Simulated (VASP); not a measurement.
# HfTe3W3 (R-3m) in VASP: single point with PBE

Aim: the single point of HfTe3W3 with PBE.

All numbers are computed with VASP 6.6.1; they aren't measurements. Logs are shortened: lines on timing, memory, paths and dates and some standing lists are left out, and cuts for length are marked.

### 1 The cell of the first run

The structure is trigonal, space group R-3m (No. 166). The conventional cell has a = 6.242 Å, b = 6.242 Å, c = 13.395 Å, α = 90.00°, β = 90.00°, γ = 120.00°. Hf (site symmetry -3m) has 6 W at 2.87 Å and 6 Te at 3.12 Å within 3.8 Å. Te (site symmetry 2/m) has 4 W at 2.87 Å and 4 Te at 3.12 Å and 2 Hf at 3.12 Å within 3.8 Å. W (site symmetry 2/m) has 2 Hf at 2.87 Å and 4 Te at 2.87 Å and 4 W at 3.12 Å within 3.8 Å.

The cell was generated, and may not be a known phase.

### 2 Single point, PBE

INCAR reads:

```
SYSTEM = HfTe3W3
  PREC = Accurate
  ENCUT = 500
  EDIFF = 1E-6
  ISMEAR = 0
  SIGMA = 0.2
  LREAL = .FALSE.
  LASPH = .TRUE.
  NELM = 120
  ALGO = Normal
  ISIF = 2
  LWAVE = .FALSE.
  LCHARG = .TRUE.
  GGA = PE
  LELF = .TRUE.
  LVHAR = .TRUE.
  NBANDS = 44
  GGA_COMPAT = .FALSE.
```

KPOINTS reads:

```
Automatic mesh
0
G
  3 3 3
  0 0 0
```

POSCAR reads:

```
HfTe3W3
1.0
    3.1210974945      1.8019664800      4.4649805460
   -3.1210974945      1.8019664800      4.4649805460
    0.0000000000     -3.6039329559      4.4649805477
Hf Te W
1 3 3
Direct
    0.0000000000      0.0000000000      0.0000000000
    0.0000000000      0.5000000000      0.5000000000
    0.5000000000      0.5000000000      0.0000000000
    0.5000000000      0.0000000000      0.5000000000
    0.5000000000      0.0000000000      0.0000000000
    0.0000000000      0.0000000000      0.5000000000
    0.0000000000      0.5000000000      0.0000000000
```

Potentials or basis: VASP PAW PBE potentials, release 64 (Hf_pv, Te, W_sv).

Command:

```sh
cat potpaw_PBE.64/Hf_pv/POTCAR potpaw_PBE.64/Te/POTCAR potpaw_PBE.64/W_sv/POTCAR > POTCAR
mpirun -np 1 vasp_std > vasp.out
```

OUTCAR:

```text
SYSTEM = HfTe3W3
   PREC = Accurate
   ENCUT = 500
   EDIFF = 1E-6
   ISMEAR = 0
   LREAL = .FALSE.
   LASPH = .TRUE.
   NELM = 120
   ISIF = 2
   GGA = PE

 ion  position               nearest neighbor table
   1  0.000  0.000  0.000-   5 2.87   7 2.87   7 2.87   5 2.87   6 2.87   6 2.87   3 3.12   3 3.12
                             2 3.12   2 3.12   4 3.12   4 3.12
   2  0.000  0.500  0.500-   6 2.87   6 2.87   7 2.87   7 2.87   4 3.12   4 3.12   3 3.12   1 3.12
                             3 3.12   1 3.12
   3  0.500  0.500  0.000-   5 2.87   7 2.87   5 2.87   7 2.87   1 3.12   1 3.12   4 3.12   2 3.12
                             2 3.12   4 3.12
   4  0.500  0.000  0.500-   6 2.87   6 2.87   5 2.87   5 2.87   2 3.12   2 3.12   3 3.12   1 3.12
                             1 3.12   3 3.12
   5  0.500  0.000  0.000-   1 2.87   3 2.87   3 2.87   1 2.87   4 2.87   4 2.87   7 3.12   7 3.12
                             6 3.12   6 3.12
   6  0.000  0.000  0.500-   2 2.87   4 2.87   2 2.87   4 2.87   1 2.87   1 2.87   5 3.12   7 3.12
                             7 3.12   5 3.12
   7  0.000  0.500  0.000-   1 2.87   3 2.87   1 2.87   3 2.87   2 2.87   2 2.87   5 3.12   5 3.12
                             6 3.12   6 3.12

  LATTYP: Found a trigonal (rhomboedric) cell.
 ALAT       =     5.7379773476
 COS(alpha) =     0.4082653417

  Lattice vectors:

 A1 = (   3.1210974945,   1.8019664800,   4.4649805460)
 A2 = (  -3.1210974945,   1.8019664800,   4.4649805460)
 A3 = (   0.0000000000,  -3.6039329559,   4.4649805477)

Analysis of symmetry for initial positions (statically):
=====================================================================
 Subroutine PRICEL returns:
 Original cell was already a primitive cell.

 Routine SETGRP: Setting up the symmetry group for a
 trigonal (rhombohedral) supercell.

 Subroutine GETGRP returns: Found 12 space group operations
 (whereof 12 operations were pure point group operations)
 out of a pool of 12 trial point group operations.

The static configuration has the point symmetry D_3d.

Analysis of symmetry for dynamics (positions and initial velocities):
=====================================================================
 Subroutine PRICEL returns:
 Original cell was already a primitive cell.

 Routine SETGRP: Setting up the symmetry group for a
 trigonal (rhombohedral) supercell.

 Subroutine GETGRP returns: Found 12 space group operations
 (whereof 12 operations were pure point group operations)
 out of a pool of 12 trial point group operations.

The dynamic configuration has the point symmetry D_3d.

 Subroutine INISYM returns: Found 12 space group operations
 (whereof 12 operations are pure point group operations),
 and found     1 'primitive' translations

----------------------------------------------------------------------------------------

                                     Primitive cell

  volume of cell :     150.6693

  direct lattice vectors                    reciprocal lattice vectors
     3.121097494  1.801966480  4.464980546     0.160200058  0.092491547  0.074655047
    -3.121097494  1.801966480  4.464980546    -0.160200058  0.092491547  0.074655047
     0.000000000 -3.603932956  4.464980548     0.000000000 -0.184983093  0.074655047

  length of vectors
     5.737977348  5.737977348  5.737977348     0.199479625  0.199479625  0.199479625

  position of ions in fractional coordinates (direct lattice)
     0.000000000  0.000000000  0.000000000
     1.000000000  0.500000000  0.500000000
     0.500000000  0.500000000  1.000000000
     0.500000000  1.000000000  0.500000000
     0.500000000  0.000000000  1.000000000
     1.000000000  1.000000000  0.500000000
     0.000000000  0.500000000  1.000000000

  ion indices of the primitive-cell ions
   primitive index   ion index
                 1           1
                 2           2
                 3           3
                 4           4
                 5           5
                 6           6
                 7           7

----------------------------------------------------------------------------------------

 KPOINTS: Automatic mesh

Automatic generation of k-mesh.
 Grid dimensions read from file:
 generate k-points for:    3    3    3

 Generating k-lattice:

  Cartesian coordinates                     Fractional coordinates (reciprocal lattice)
     0.053400019  0.030830516  0.024885016     0.333333333 -0.000000000 -0.000000000
    -0.053400019  0.030830516  0.024885016    -0.000000000  0.333333333 -0.000000000
     0.000000000 -0.061661031  0.024885016    -0.000000000 -0.000000000  0.333333333

  Length of vectors
     0.066493208  0.066493208  0.066493208

  Shift w.r.t. Gamma in fractional coordinates (k-lattice)
     0.000000000  0.000000000  0.000000000

 Subroutine IBZKPT returns following result:
 ===========================================

 Found      6 irreducible k-points:

 Following reciprocal coordinates:
            Coordinates               Weight
  0.000000  0.000000  0.000000      1.000000
  0.333333  0.000000  0.000000      6.000000
  0.333333  0.333333  0.000000      6.000000
 -0.333333  0.333333  0.000000      6.000000
  0.333333  0.333333  0.333333      2.000000
 -0.333333  0.333333  0.333333      6.000000
   k-points           NKPTS =      6   k-points in BZ     NKDIM =      6   number of bands    NBANDS=     44
   number of dos      NEDOS =    301   number of ions     NIONS =      7
   total plane-waves  NPLWV =  74088
   dimension x,y,z NGX =    42 NGY =   42 NGZ =   42
   dimension x,y,z NGXF=    84 NGYF=   84 NGZF=   84
   ions per type =               1   3   3
   NGX,Y,Z   is equivalent  to a cutoff of  12.17, 12.17, 12.17 a.u.
   NGXF,Y,Z  is equivalent  to a cutoff of  24.34, 24.34, 24.34 a.u.
 SYSTEM =  HfTe3W3
   PREC   = accura    normal or accurate (medium, high low for compatibility)
   ISTART =      0    job   : 0-new  1-cont  2-samecut
   ICHARG =      2    charge: 1-file 2-atom 10-const
   ISPIN  =      1    spin polarized calculation?
   LNONCOLLINEAR =      F non collinear calculations
   LSORBIT =      F    spin-orbit coupling
   LASPH  =      T    aspherical Exc in radial PAW
   ENCUT  =  500.0 eV  36.75 Ry    6.06 a.u.  10.46 10.46 10.46*2*pi/ulx,y,z
   NELM   =    120;   NELMIN=  2; NELMDL= -5     # of ELM steps
   EDIFF  = 0.1E-05   stopping-criterion for ELM
   LREAL  =      F    real-space projection
   EDIFFG = 0.1E-04   stopping-criterion for IOM
   NSW    =      0    number of steps for IOM
   IBRION =     -1    ionic relax: 0-MD 1-quasi-New 2-CG
   NFREE  =      0    steps in history (QN), initial steepest desc. (CG)
   ISIF   =      2    stress and relaxation
   ISYM   =      2    0-nonsym 1-usesym 2-fastsym
   POTIM  = 0.5000    time-step for ionic-motion
   TEBEG  =    0.0;   TEEND  =   0.0 temperature during run
   PSTRESS=    0.0 pullay stress
   NELECT =      70.0000    total number of electrons
   NUPDOWN=      -1.0000    fix difference up-down
   EMIN   =  10.00;   EMAX   =-10.00  energy-range for DOS
   EFERMI =   0.00;   METHOD = LEGACY
   ISMEAR =     0;   SIGMA  =   0.20  broadening in eV -4-tet -1-fermi 0-gaus
   EFERMI_NEDOS =   21; number of points for ismear=-14 and -15
   IALGO  =     38    algorithm
   IMIX   =      4    mixing-type and parameters
     AMIX     =   0.40;   BMIX     =  1.00
     AMIX_MAG =   1.60;   BMIX_MAG =  1.00
  volume/ion in A,a.u.               =      21.52       145.25
  Fermi-wavevector in a.u.,A,eV,Ry     =   1.267942  2.396062 21.873756  1.607676
  Thomas-Fermi vector in A             =   2.401063
   LORBIT       =      0    0 simple, 1 ext, 2 COOP (PROOUT), +10 PAW based schemes
   GGA     = PE    functional components
   LHFCALC =     F    Hartree Fock is set to
   AEXX    =    0.0000 exact exchange contribution
   IVDW    =     0    specifies the selected vdW correction
   LEPSILON=     F    determine dielectric tensor
   LRPA    =     F    only Hartree local field effects (RPA)
 non-spin polarized calculation
 Gauss-broadening in eV      SIGMA  =   0.20
  energy-cutoff  :      500.00
  volume of cell :      150.67
 maximum number of plane-waves:      3836
 NGX is ok and might be reduce to    42

 number of electron      69.9999990 magnetization

 Free energy of the ion-electron system (eV)
  ---------------------------------------------------
  ext. energy  EPLUGINS =         0.00000000
  ---------------------------------------------------
  free energy    TOTEN  =       -52.60345980 eV

  energy without entropy =      -52.44514532  energy(sigma->0) =      -52.52430256

 E-fermi :   9.2613     XC(G=0): -11.4711

 val. band max:        9.2595628614   @ k =   0.3333   0.0000   0.0000
 cond. band min:       9.2648314559   @ k =  -0.3333   0.3333   0.0000
 fundamental gap:      0.0052685945
 Fermi energy:         9.2613035014

 k-point     1 :       0.0000    0.0000    0.0000
  band No.  band energies     occupation
      1     -64.8520      2.00000
      2     -64.8367      2.00000
      3     -64.8367      2.00000
      4     -29.2718      2.00000
      5     -29.1968      2.00000
      6     -29.1968      2.00000
[... 36 lines left out ...]
     43      11.0468      0.00000
     44      12.0388      0.00000

 k-point     2 :       0.3333    0.0000    0.0000
  band No.  band energies     occupation
      1     -64.8488      2.00000
      2     -64.8400      2.00000
      3     -64.8367      2.00000
      4     -29.2421      2.00000
      5     -29.1873      2.00000
      6     -29.1656      2.00000
[... 36 lines left out ...]
     43      11.7700      0.00000
     44      12.1090      0.00000

 k-point     3 :       0.3333    0.3333    0.0000
  band No.  band energies     occupation
      1     -64.8488      2.00000
      2     -64.8400      2.00000
      3     -64.8368      2.00000
      4     -29.2428      2.00000
      5     -29.1874      2.00000
      6     -29.1652      2.00000
[... 36 lines left out ...]
     43      11.8656      0.00000
     44      12.3637      0.00000

 k-point     4 :      -0.3333    0.3333    0.0000
  band No.  band energies     occupation
      1     -64.8444      2.00000
      2     -64.8444      2.00000
      3     -64.8367      2.00000
      4     -29.2038      2.00000
      5     -29.2026      2.00000
      6     -29.1573      2.00000
[... 36 lines left out ...]
     43      11.9205      0.00000
     44      12.2451      0.00000

 k-point     5 :       0.3333    0.3333    0.3333
  band No.  band energies     occupation
      1     -64.8521      2.00000
      2     -64.8367      2.00000
      3     -64.8367      2.00000
      4     -29.2727      2.00000
      5     -29.1973      2.00000
      6     -29.1973      2.00000
[... 36 lines left out ...]
     43      11.8595      0.00000
     44      12.4899      0.00000

 k-point     6 :      -0.3333    0.3333    0.3333
  band No.  band energies     occupation
      1     -64.8488      2.00000
      2     -64.8400      2.00000
      3     -64.8367      2.00000
      4     -29.2433      2.00000
      5     -29.1879      2.00000
      6     -29.1659      2.00000
[... 36 lines left out ...]
     43      11.7656      0.00000
     44      12.4465      0.00000

------------------------ aborting loop because EDIFF is reached ----------------------------------------

  FORCE on cell =-STRESS in cart. coord.  units (eV):
  Direction    XX          YY          ZZ          XY          YZ          ZX
  --------------------------------------------------------------------------------------
  -------------------------------------------------------------------------------------
  Total       -0.1914340     -0.1914340     -0.3639438      0.0000000     -0.0000000      0.0000000
  in kB       -2.0356583     -2.0356583     -3.8700806      0.0000000     -0.0000000      0.0000000
  external PRESSURE =      -2.6471324 kB  Pullay stress =       0.0000000 kB

 VOLUME and BASIS-vectors are now :
 -----------------------------------------------------------------------------
  energy-cutoff  :      500.00
  volume of cell :      150.67
      direct lattice vectors                 reciprocal lattice vectors
     3.121097494  1.801966480  4.464980546     0.160200058  0.092491547  0.074655047
    -3.121097494  1.801966480  4.464980546    -0.160200058  0.092491547  0.074655047
     0.000000000 -3.603932956  4.464980548     0.000000000 -0.184983093  0.074655047

 POSITION                                       TOTAL-FORCE (eV/Angst)
 -----------------------------------------------------------------------------------
      0.00000      0.00000      0.00000         0.000000     -0.000000     -0.000000
     -1.56055     -0.90098      4.46498        -0.000000     -0.000000     -0.000000
      0.00000      1.80197      4.46498        -0.000000     -0.000000     -0.000000
      1.56055     -0.90098      4.46498         0.000000      0.000000     -0.000000
      1.56055      0.90098      2.23249         0.000000      0.000000     -0.000000
      0.00000     -1.80197      2.23249        -0.000000      0.000000     -0.000000
     -1.56055      0.90098      2.23249         0.000000     -0.000000      0.000000
 -----------------------------------------------------------------------------------
    total drift:                               -0.000000      0.000000     -0.000000

  FREE ENERGIE OF THE ION-ELECTRON SYSTEM (eV)
  ---------------------------------------------------
  free  energy   TOTEN  =       -52.6034598029 eV

  energy  without entropy=      -52.4451453180  energy(sigma->0) =      -52.52430256
```

Wall time 85 s (1 thread of Intel Xeon 8481C, shared host); peak memory 0.26 GiB.

What came out:

```yaml
Free_energy: -52.6035 eV
Pressure: -0.3 GPa
Band_gap_on_the_k_mesh: zero (bands 35 and 36 overlap by 0.36 eV)
```

Stress tensor (GPa, compression positive):
```
-0.20  0.00  0.00
 0.00 -0.20  0.00
 0.00  0.00 -0.39
```

Caveat: the k points lie up to 0.42 Å⁻¹ apart; spin-orbit coupling is left out, which moves the levels of the heavy elements.
